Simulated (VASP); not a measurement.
H2Os:

```
CELL_PARAMETERS angstrom
2.58717 0.00176 -0.03382
0.00176 2.57753 -0.00495
-0.11484 -0.01680 8.67436
ATOMIC_POSITIONS crystal
H 0.51063 0.53519 0.11684
H 0.44533 0.53992 0.60122
H 0.61436 0.49583 0.38489
H 0.43389 0.50353 0.90675
Os 0.96526 0.90003 0.50438
Os 0.03053 0.02550 0.98592
```

```yaml
Program: VASP 6.6.1
Task: relaxation of cell and atoms
Functional: PBE
Potentials_or_basis: VASP PAW PBE potentials, release 64 (H, Os)
Cutoff: 600 eV
k_mesh: 8 × 8 × 4
Occupations: gaussian, width 0.2 eV
Spin: no spin polarisation
```

At the start: pressure 5.3 GPa; volume 9.64 Å³/atom.

Problem. Where does the relaxation end?

Solution. Over 67 steps the energy falls by 373.4 meV/atom and the volume is 10.80 Å³/atom (+12.0 %); space group P1 (No. 1, to 0.1 Å) before and after.

The path:
```csv
step,energy change (eV),largest force (eV/Å),pressure (GPa),volume (Å³)
1,0.0000,1.6274,5.28,57.83
3,-0.2116,0.9181,-5.35,60.86
5,-0.4106,1.0438,1.67,59.47
7,-0.6012,1.5453,3.73,60.18
9,-0.9081,1.5811,1.04,62.54
11,-1.2704,1.7285,-3.13,66.75
13,-1.4509,1.4608,-4.46,67.74
15,-1.6543,1.1565,0.74,65.28
17,-1.7074,0.6287,-0.18,65.25
19,-1.7639,0.3253,-0.39,64.93
21,-1.7874,0.1731,0.93,64.42
23,-1.7959,0.2105,-0.91,65.11
25,-1.8206,0.3947,0.72,64.84
27,-1.8259,0.5951,1.61,64.69
29,-1.8393,0.5911,1.63,64.79
31,-1.8595,0.8311,2.03,65.16
33,-1.8805,0.5712,1.14,65.33
35,-1.8962,0.7323,-4.34,67.77
37,-1.9389,0.3761,-1.46,66.46
39,-1.9848,0.6811,0.61,65.62
41,-1.9841,0.6731,1.98,64.37
43,-2.0624,0.4265,-0.03,65.18
45,-2.1161,0.3692,-0.18,64.68
47,-2.1416,0.3925,0.19,64.32
49,-2.1640,0.3956,-1.72,64.67
51,-2.1940,0.4725,0.59,63.63
53,-2.2104,0.3732,0.27,63.72
55,-2.2282,0.1430,0.83,63.55
57,-2.2341,0.0993,-0.62,64.10
59,-2.2361,0.0868,0.23,63.88
61,-2.2378,0.0700,-0.04,64.18
63,-2.2390,0.0600,0.14,64.36
65,-2.2399,0.0443,-0.05,64.65
67,-2.2405,0.0198,0.30,64.79
```

Final structure:
```
H Os
1.0
     2.56752    0.00283    0.02778
     0.00048    2.56557   -0.06271
     0.17025   -0.22983    9.84334
H Os
4 2
Direct
  0.31028 0.54105 0.12840
  0.50083 0.67298 0.62805
  0.52677 0.62489 0.37174
  0.32918 0.49396 0.87190
  0.01283 0.64912 0.49984
  0.32010 0.01799 0.00007
```

Time and hardware: the PBE cell relaxation behind this (6 atoms in its input) took 33 min of wall time on one MPI rank of Intel Xeon 6975P-C (Granite Rapids). The command was `mpirun -np 1 vasp_std > vasp.out`. The host was shared with other jobs, which can slow a run.
